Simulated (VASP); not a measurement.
A run of VASP 6.6.1 is set up as follows.

Contents of INCAR:

```
SYSTEM = WC
  PREC = Accurate
  ENCUT = 520
  EDIFF = 1E-8
  ISMEAR = -1
  SIGMA = 0.1
  LREAL = .FALSE.
  LASPH = .TRUE.
  NELM = 80
  ALGO = Normal
  ISIF = 2
  LWAVE = .FALSE.
  LCHARG = .FALSE.
  GGA = PS
  NBANDS = 16
  IBRION = 8
  NSW = 1
```

Contents of KPOINTS:

```
regular mesh
0
G
  16 16 14
  0 0 0
```

Contents of POSCAR:

```
WC
1.0
    2.8843120762      0.0000000000      0.0000000000
   -1.4421560381      2.4978875304      0.0000000000
    0.0000000000      0.0000000000      2.8129766066
W C
1 1
Direct
    0.0000000000      0.0000000000      0.0000000000
    0.6666666667      0.3333333333      0.5000000000
```

Potentials or basis: VASP PAW PBE potentials, release 64 (W_sv, C).

Command:

```sh
$ cat potpaw_PBE.64/W_sv/POTCAR potpaw_PBE.64/C/POTCAR > POTCAR
$ mpirun -np 1 vasp_std > vasp.out
```

(1) Estimate the highest phonon frequency at Γ.

Answers

(1) 638 cm⁻¹.

Caveat: the cell stands under pressure or tension, which shifts response properties.

The PBEsol phonon run behind this took 24 min (wall time) on one MPI rank of Intel Xeon 8259CL. The host was shared with other jobs, which can slow a run.
